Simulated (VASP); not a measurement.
Fe3N, 8 atoms in the cell. The structure is hexagonal, space group P6_322 (No. 182). Conventional cell: a = 4.716 Å, b = 4.716 Å, c = 4.394 Å, α = 90.00°, β = 90.00°, γ = 120.00°. Within 2.5 Å of Fe (site symmetry 2) lie 2 N at 1.92 Å. Within 2.5 Å of N (site symmetry 32) lie 6 Fe at 1.92 Å. 

| Item | Value |
| --- | --- |
| Program | VASP 6.6.1 |
| Task | single point |
| Functional | LDA |
| Potentials or basis | VASP PAW LDA potentials, release 64 (Fe, N) |
| Cutoff | 600 eV |
| k mesh | 5 × 5 × 5 |
| Occupations | gaussian, width 0.05 eV |
| Spin | no spin polarisation |
| Dipole correction | no |
| Further INCAR settings | ALGO = Normal; EDIFF = 1e-06; NBANDS = 39 |

Potentials or basis: VASP PAW LDA potentials, release 64 (Fe, N).

Command:

```bash
$ cat potpaw_LDA.64/Fe/POTCAR potpaw_LDA.64/N/POTCAR > POTCAR
$ mpirun -np 1 vasp_std > vasp.out
```

Hardware: 1 thread of Intel Xeon 8259CL (shared host).

**Question.** How long does it take, and how much memory?

**Answer.** Wall time 120 s on 1 thread of Intel Xeon 8259CL, on a shared host, peak memory 0.22 GiB. Counts: scf iterations 15, k points 15.
